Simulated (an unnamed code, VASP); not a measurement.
Si2Mo in VASP and in the unnamed code

```
CELL_PARAMETERS angstrom
-1.55516 1.55516 3.91069
1.55516 -1.55516 3.91069
1.55516 1.55516 -3.91069
ATOMIC_POSITIONS crystal
Si 0.33506 0.33506 0.00000
Si 0.66494 0.66494 0.00000
Mo 0.00000 0.00000 0.00000
```

Change from the starting cell: strain -0.025 along x and y, +0.000 along z, atoms carried along.

Alike in both runs: task single point; functional PBEsol; k mesh 20 × 20 × 20; occupations gaussian, width 0.15 eV; no spin polarisation.

|  | VASP | unnamed code |
| --- | --- | --- |
| version | VASP 6.6.1 | unnamed code |
| potentials or method | VASP PAW PBE potentials, release 64 (Si, Mo_sv) | scalar-relativistic, plane waves, PAW |
| plane-wave cutoff (eV) | 520 | 420 |
| valence electrons in the cell | 22 | 22 |

VASP gave:

* gap on the k mesh at the Fermi level (eV): none
* pressure (GPa): 12.6
* traceless stress, the component that is largest in VASP (GPa): -6.36
* rms of the force components (eV/Å): 0.053

Task: Estimate the unnamed code's values.

Result: gap on the k mesh at the Fermi level (eV): none; pressure (GPa): 12.1; traceless stress, the component that is largest in VASP (GPa): -6.36; rms of the force components (eV/Å): 0.048.

VASP's potentials were made for PBE, not for PBEsol. Atom by atom the forces differ by 0.004 eV/Å (rms over components). A gap of «none» marks a metal or a gap that the smearing closes.

Run times:

|  | VASP | unnamed code |
| --- | --- | --- |
| wall time | not given | 7.2 s |
| run on | 1 core | 2 threads |
| processor | Intel Xeon 6975P-C (Granite Rapids) | Arm Neoverse V2 |
| launch command | `mpirun -np 1 vasp_std > vasp.out` | `dft run input.yaml --threads 2 --pin off --max-ram 5120MiB --backend cpu --events-out ev --progress --plain --runs-dir out` |

Each time is that of a single run on a shared host, so it is rough. A run may also have computed things that aren't shown. The unnamed code was a development build.
